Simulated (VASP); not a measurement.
A run of VASP 6.6.1 is set up as follows.

The input INCAR:

```
SYSTEM = NiGe
PREC     = Accurate       ! precision mode
ENCUT    = 520            ! plane-wave cutoff, eV
EDIFF    = 1E-7           ! SCF threshold, eV
ISMEAR   = 1              ! smearing method
SIGMA    = 0.1            ! smearing width, eV
LREAL    = .False.        ! projectors in reciprocal space
LASPH    = .True.         ! aspherical terms in the spheres
NELM     = 80             ! most SCF steps
ALGO     = Normal         ! electronic algorithm
ISIF     = 2              ! what is computed and relaxed
LWAVE    = .False.        ! write WAVECAR
LCHARG   = .False.        ! write CHGCAR
GGA      = PE             ! functional
NBANDS   = 58             ! bands
```

Contents of KPOINTS:

```
Automatic mesh
0
Gamma
  7 11 7
  0 0 0
```

POSCAR

```
NiGe
1.0
    5.3940674348      0.0000000000      0.0000000000
    0.0000000000      3.4839932501      0.0000000000
    0.0000000000      0.0000000000      5.8446087987
Ni Ge
4 4
Direct
    0.5055154391      0.2500000000      0.6908150900
    0.4944845609      0.7500000000      0.3091849100
    0.0055154391      0.2500000000      0.8091849100
    0.9944845609      0.7500000000      0.1908150900
    0.6903870161      0.2500000000      0.0875148390
    0.3096129839      0.7500000000      0.9124851610
    0.1903870161      0.2500000000      0.4124851610
    0.8096129839      0.7500000000      0.5875148390
```

Potentials or basis: VASP PAW PBE potentials, release 64 (Ni, Ge_d).

Run with:

```console
$ cat potpaw_PBE.64/Ni/POTCAR potpaw_PBE.64/Ge_d/POTCAR > POTCAR
$ mpirun -np 1 vasp_std > vasp.out
```

What does it give for the band gap on the k mesh?

Zero (bands 48 and 49 overlap by 1.77 eV).

What does it give for the largest force?

0.011 eV/Å.

Predict the pressure.

0.2 GPa.

Forces on the atoms (eV/Å):
```
Ni   0.011  0.000 -0.004
Ni  -0.011  0.000  0.004
Ni   0.011  0.000  0.004
Ni  -0.011  0.000 -0.004
Ge  -0.001  0.000  0.006
Ge   0.001  0.000 -0.006
Ge  -0.001  0.000 -0.006
Ge   0.001  0.000  0.006
```

Spin polarisation is off, so any magnetic state and its effect on volume and gap are missing.

Timing: the PBE single point behind this (8 atoms in its input) needed 17 min (wall time) on one MPI rank of Intel Xeon 8481C. The host was shared, so the time is rough.
